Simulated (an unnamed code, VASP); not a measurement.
**One calculation of HfO2, two programs**

File INCAR:

```
SYSTEM = HfO2
PREC     = Accurate       ! precision mode
ENCUT    = 520            ! plane-wave cutoff, eV
EDIFF    = 1E-6           ! SCF threshold, eV
ISMEAR   = -1             ! smearing method
SIGMA    = 0.02           ! smearing width, eV
LREAL    = .FALSE.        ! projectors in reciprocal space
LASPH    = .TRUE.         ! aspherical terms in the spheres
NELM     = 80             ! most SCF steps
ALGO     = Normal         ! electronic algorithm
ISIF     = 2              ! what is computed and relaxed
LWAVE    = .FALSE.        ! write WAVECAR
LCHARG   = .FALSE.        ! write CHGCAR
LDIPOL   = .TRUE.       
IDIPOL   = 3            
DIPOL    = 0.5 0.5 0.307
GGA      = PE             ! functional
NBANDS   = 18             ! bands
```

The input KPOINTS:

```
Automatic mesh
0
G
  12 12 1
  0 0 0
```

POSCAR

```
HfO2
1.0
    3.2321279696      0.0000000000      0.0000000000
   -1.6160639848      2.6591496834      0.0000000000
    0.0000000000      0.0000000000     29.2760023432
Hf O
1 2
Direct
    0.0000000000      0.0000000000      0.3074190217
    0.3370739757      0.6741479515      0.3415196757
    0.6629260243      0.3258520485      0.2733183677
```

Input for the unnamed code:

```yaml
crystal:
  lattice:
    - [3.2321279696, 0.0, 0.0]
    - [-1.6160639848, 2.6591496834, 0.0]
    - [0.0, 0.0, 29.2760023432]
  atoms:
    - { symbol: Hf, position: [0.0, 0.0, 0.3074190217] }
    - { symbol: O, position: [0.3370739757, 0.6741479515, 0.3415196757] }
    - { symbol: O, position: [0.6629260243, 0.3258520485, 0.2733183677] }
  periodic: [true, true, false]
kpoints:
  mp_grid: { grid: [12, 12, 1] }
  band_path:
    path:
      - [0.0, 0.0, 0.0]
      - [0.5, 0.0, 0.0]
      - [0.3333333333, 0.3333333333, 0.0]
      - [0.3, 0.0, 0.0]
      - [0.119792, 0.192708, 0.0]
    npoints: 1
hamiltonian:
  xc: pbe
scf:
  occupations: { method: fermi_dirac, width: 0.02 }
  n_extra_bands: 4
output:
  forces: true
  stress: true
  eigenvalues: true
```

Change from the starting cell: uniaxial_y strain -5.0%.

Alike in both runs: task single point; functional PBE; k mesh 12 × 12 × 1; occupations fermi-dirac, width 0.02 eV; no spin polarisation.

|  | VASP | unnamed code |
| --- | --- | --- |
| version | VASP 6.6.1 | unnamed code |
| potentials or method | VASP PAW PBE potentials, release 64 (Hf_pv, O) | plane waves, PAW |
| plane-wave cutoff (eV) | 520 | 420 |
| valence electrons in the cell | 22 | 38 |

VASP gave:

```
gap on the k mesh at the Fermi level (eV) : 4.84
rms of the force components (eV/Å)        : 0.076
```

Problem. Which values does the unnamed code return?

Solution. gap on the k mesh at the Fermi level (eV): 4.81; rms of the force components (eV/Å): 0.180.

Atom by atom the forces differ by 0.104 eV/Å (rms over components). VASP's potentials hold 22 valence electrons a cell and the unnamed code's 38, so a difference there can come from the potentials and not from the codes.

Spin-orbit coupling is off throughout.

Time and hardware:

|  | unnamed code | VASP |
| --- | --- | --- |
| wall time | 9.4 s | not given |
| run on | 4 threads | 1 core |
| processor | AMD EPYC (Zen 3) | Intel Xeon Platinum 8488C (Sapphire Rapids) |
| launch command | `dft run input.yaml --threads 4 --pin off --max-ram 5529MiB --backend cpu --events-out ev --progress --plain --runs-dir out` | `mpirun -np 1 vasp_std > vasp.out` |

Each run was timed once on a shared host, so it is rough. A time includes anything else that the run computed. The unnamed code was a development build.
